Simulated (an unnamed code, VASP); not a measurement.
**Two plane-wave programs on BaC2**

```
CELL_PARAMETERS angstrom
3.74958 -2.33204 -0.03109
3.74958 2.33204 -0.03109
-2.88362 0.00000 7.50629
ATOMIC_POSITIONS crystal
Ba 0.80631 0.19369 0.75000
Ba 0.19369 0.80631 0.25000
C 0.60016 0.89889 0.94822
C 0.10111 0.39984 0.55178
C 0.89889 0.60016 0.44822
C 0.39984 0.10111 0.05178
```

Alike in both runs: functional LDA; k mesh 8 × 8 × 4; occupations gaussian, width 0.02 eV; no spin polarisation.

The unnamed code relaxed the structure, and its values are those at the end. VASP's run is a single point on that final structure, the one shown.

|  | VASP | unnamed code |
| --- | --- | --- |
| version | VASP 6.6.1 | unnamed code |
| potentials or method | VASP PAW LDA potentials, release 64 (Ba_sv, C), cutoff 600 eV | scalar-relativistic, plane waves, PAW |
| valence electrons in the cell | 36 | 36 |

The unnamed code gave:

| Quantity | Value |
| --- | --- |
| gap on the k mesh at the Fermi level (eV) | 1.92 |
| least direct gap on the mesh (eV) | 1.92 |
| pressure (GPa) | 0.0 |
| rms of the force components (eV/Å) | 0.001 |

Q: What did VASP give for the same quantities?

A: gap on the k mesh at the Fermi level (eV): 1.88; least direct gap on the mesh (eV): 1.88; pressure (GPa): 0.8; rms of the force components (eV/Å): 0.030.

The unnamed code warns that its potentials were made for another functional, while VASP's fit it. LDA's correlation is that of Perdew and Zunger in VASP and of Perdew and Wang (1992) in the unnamed code.

Neither program's run includes spin-orbit coupling.

Cost of the runs:

|  | unnamed code | VASP |
| --- | --- | --- |
| wall time | 79 s | not given |
| run on | 4 threads | 1 core |
| processor | Arm Neoverse V1 | Intel Xeon 8259CL |
| launch command | `dft run input.yaml --threads 4 --pin off --max-ram 10240MiB --backend cpu --events-out ev --progress --plain --runs-dir out` | `mpirun -np 1 vasp_std > vasp.out` |

Each run was timed once on a host shared with other jobs, which can slow it. The unnamed code's time covers its whole relaxation, of 16 steps. The unnamed code was a development build.
